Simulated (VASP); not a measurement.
Runs of VASP 6.6.1 on SiC. The structure is that of space group F-43m (No. 216), or close to it. The cells are those of the table. 

```tsv
task	cell	k mesh	smearing	gap on the mesh (eV)	pressure (GPa)
relaxation of cell and atoms	relaxed to 1e-06 GPa from a = 2.965 Å, angles 60.0°, 2 atoms	16 × 16 × 16	gaussian 0.02 eV	1.35	0.0
single point	a = 3.082 Å, angles 60.0°, 2 atoms	8 × 8 × 8	gaussian 0.1 eV	1.36	-1.6
single point	a = 2.856 Å, angles 60.0°, 2 atoms	16 × 16 × 16	gaussian 0.02 eV	1.11	74.6
relaxation of cell and atoms	relaxed to 30 GPa from a = 2.965 Å, angles 60.0°, 2 atoms	16 × 16 × 16	gaussian 0.02 eV	1.24	30.0
relaxation of cell and atoms	relaxed to 75 GPa from a = 2.856 Å, angles 60.0°, 2 atoms	16 × 16 × 16	gaussian 0.02 eV	1.11	75.0
relaxation of cell and atoms	relaxed to 1e-06 GPa from a = 3.075 Å, angles 60.0°, 2 atoms	16 × 16 × 16	gaussian 0.02 eV	1.35	0.0
relaxation of cell and atoms	relaxed to 187.5 GPa from a = 2.770 Å, angles 60.0°, 2 atoms	16 × 16 × 16	gaussian 0.02 eV	(b)	187.5
relaxation of cell and atoms	relaxed to 125 GPa from a = 2.770 Å, angles 60.0°, 2 atoms	16 × 16 × 16	gaussian 0.02 eV	0.99	125.0
relaxation of cell and atoms	relaxed to 125 GPa from a = 2.770 Å, angles 60.0°, 2 atoms	12 × 12 × 12	gaussian 0.02 eV	(a)	125.0
relaxation of cell and atoms	relaxed to 250 GPa from a = 2.629 Å, angles 60.0°, 2 atoms	16 × 16 × 16	gaussian 0.02 eV	0.76	250.0
relaxation of cell and atoms	relaxed to 75 GPa from a = 2.770 Å, angles 60.0°, 2 atoms	16 × 16 × 16	gaussian 0.02 eV	1.11	75.0
relaxation of cell and atoms	relaxed to 250 GPa from a = 2.691 Å, angles 60.0°, 2 atoms	16 × 16 × 16	gaussian 0.02 eV	0.76	250.0
```

Alike in all rows: level PBE+D3(BJ); potentials or basis VASP PAW PBE potentials, release 64 (Si, C); no spin polarisation; cutoff (eV) 600.

Q: Fill in the values left out.

A: (a) 1.00; (b) 0.86.

Caveats: the cell is relaxed towards a set pressure, so the run minimises the enthalpy, not the energy (at least some runs); semilocal functionals underestimate gaps, and a narrow one can read as zero (at least some runs); the cell stands under pressure (at least some runs).

A k mesh can miss the band edges.

Wall time of the runs with 2 atoms in the input: PBE+D3(BJ) single point (2 runs), 13 to 28 s each; PBE+D3(BJ) cell relaxation (10 runs), 13 s to 2.2 min each. They ran on one MPI rank of Intel Xeon (Emerald Rapids) or Intel Xeon 8481C. Launch command: `mpirun -np 1 vasp_std > vasp.out`. This isn't a like-for-like benchmark. The hosts were shared with other jobs, which can slow a run.
